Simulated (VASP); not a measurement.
The system is Ti2SeS.

```
Ti Se S
1.0
     3.44366    0.00000    0.00000
     0.00000    3.44366    0.00000
     0.00000    0.00000    4.41811
Ti Se S
2 1 1
Direct
  0.50000 0.00000 0.50000
  0.00000 0.50000 0.50000
  0.50000 0.50000 0.00000
  0.00000 0.00000 0.50000
```

The cell was generated, and may not be a known phase.

```yaml
Program: VASP 6.6.1
Task: relaxation of cell and atoms
Functional: PBE
Potentials_or_basis: VASP PAW PBE potentials, release 64 (Ti_sv, Se, S)
Cutoff: 500 eV
k_mesh: 6 × 6 × 4
Occupations: gaussian, width 0.1 eV
Spin: collinear spin
Starting_moments: "[1.0, 1.0, 0.0, 0.0] μB"
```

At the start: pressure 149.0 GPa; volume 13.10 Å³/atom.

Question: How do energy, volume and symmetry change on relaxing?

Answer: Over 16 steps the energy falls by 4880.5 meV/atom and the volume is 17.66 Å³/atom (+34.8 %); space group P4/mmm (No. 123, to 0.1 Å) before and after; moment 0.00 μB per cell.

The path:
| step | energy change (eV) | largest force (eV/Å) | pressure (GPa) | volume (Å³) |
| --- | --- | --- | --- | --- |
| 1 | 0.0000 | 0.0000 | 148.97 | 52.39 |
| 2 | -3.0080 | 0.0000 | -31.82 | 182.02 |
| 3 | -17.4430 | 0.0000 | -13.80 | 104.00 |
| 4 | -17.9475 | 0.0000 | -10.65 | 97.46 |
| 5 | -18.1967 | 0.0000 | -2.77 | 87.93 |
| 6 | -18.2087 | 0.0000 | -4.61 | 89.67 |
| 7 | -18.2067 | 0.0000 | -3.75 | 88.83 |
| 8 | -18.7066 | 0.0000 | -2.96 | 82.65 |
| 9 | -19.2696 | 0.0000 | 10.45 | 63.82 |
| 10 | -19.3335 | 0.0000 | 0.40 | 73.29 |
| 11 | -19.4683 | 0.0000 | 2.99 | 69.73 |
| 12 | -19.4798 | 0.0000 | 4.54 | 68.14 |
| 13 | -19.4033 | 0.0000 | -3.83 | 71.95 |
| 14 | -19.5164 | 0.0000 | 1.09 | 69.51 |
| 15 | -19.5165 | 0.0000 | 1.15 | 69.49 |
| 16 | -19.5220 | 0.0000 | -0.14 | 70.64 |

Final structure:
```yaml
crystal:
  lattice:
    - [4.61556, 0.00000, 0.00000]
    - [0.00000, 4.61556, 0.00000]
    - [0.00000, 0.00000, 3.31575]
  atoms:
    - { symbol: Ti, position: [0.50000, 0.00000, 0.50000] }
    - { symbol: Ti, position: [0.00000, 0.50000, 0.50000] }
    - { symbol: Se, position: [0.50000, 0.50000, 0.00000] }
    - { symbol: S, position: [0.00000, 0.00000, 0.50000] }
```

Caveat: the volume moved by over 15 % at a fixed basis, so the end points are rough.

Run time: the PBE cell relaxation behind this (4 atoms in its input) needed 38 min of wall time on one MPI rank of virtual AMD Turin. The command was `mpirun -np 1 vasp_std > vasp.out`. The host was shared, so the time is rough.
